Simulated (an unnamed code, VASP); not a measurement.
# Os in VASP and in the unnamed code

```
Os
1.0
     3.42655    0.00000    0.00000
    -1.71328    2.96748    0.00000
     0.00000    0.00000    5.65381
Os
4
Direct
  0.33333 0.66667 0.43750
  0.66667 0.33333 0.93750
  0.66667 0.33333 0.56250
  0.33333 0.66667 0.06250
```

Alike in both runs: task single point; functional r2SCAN; k mesh 6 × 6 × 4; occupations gaussian, width 0.1 eV; no spin polarisation.

|  | VASP | unnamed code |
| --- | --- | --- |
| version | VASP 6.6.1 | unnamed code |
| potentials or method | VASP PAW PBE potentials, release 64 (Os) | scalar-relativistic, plane waves, PAW |
| plane-wave cutoff (eV) | 520 | 500 |
| valence electrons in the cell | 32 | 64 |

VASP gave:

```
gap on the k mesh at the Fermi level (eV) : none
rms of the force components (eV/Å)        : 0.278
```

Q: Estimate the unnamed code's values.

A: gap on the k mesh at the Fermi level (eV): none; rms of the force components (eV/Å): 0.192.

VASP's potentials were made for PBE, not for r2SCAN. Atom by atom the forces differ by 0.087 eV/Å (rms over components). A gap of «none» marks a metal or a gap that the smearing closes. VASP's potentials hold 32 valence electrons a cell and the unnamed code's 64, so a difference there can come from the potentials and not from the codes.

Spin-orbit coupling is off throughout.
